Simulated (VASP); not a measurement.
Hf4F, 5 atoms in the cell. The cell holds a slab with vacuum, 5 atoms: a = 3.205 Å, b = 3.205 Å, c = 24.528 Å, α = 90.00°, β = 90.00°, γ = 120.00°. 

```yaml
Program: VASP 6.6.1
Task: single point
Functional: PBE
Potentials_or_basis: VASP PAW PBE potentials, release 64 (Hf_pv, F)
Cutoff: 640 eV
k_mesh: 9 × 9 × 1
Occupations: gaussian, width 0.1 eV
Spin: no spin polarisation
Dipole_correction: yes
Second_try: not_converged
Further_INCAR_settings: ALGO = Normal; EDIFF = 1e-06; NBANDS = 32; AMIX = 0.1; BMIX = 0.0001; NELMDL = -8
```

Potentials or basis: VASP PAW PBE potentials, release 64 (Hf_pv, F).

The run is started by

```console
$ cat potpaw_PBE.64/Hf_pv/POTCAR potpaw_PBE.64/F/POTCAR > POTCAR
$ mpirun -np 4 vasp_std > vasp.out
```

Hardware: 4 MPI ranks on Intel(R) Xeon(R) Platinum 8259CL CPU @ 2.50GHz (Skylake/Cascade Lake), on a shared host.

Problem. Estimate the wall time of this run.

Solution. It took 19 min on 4 MPI ranks on Intel(R) Xeon(R) Platinum 8259CL CPU @ 2.50GHz (Skylake/Cascade Lake) (shared host), peak memory 0.52 GiB a rank. Counts: scf iterations 202, k points 25.
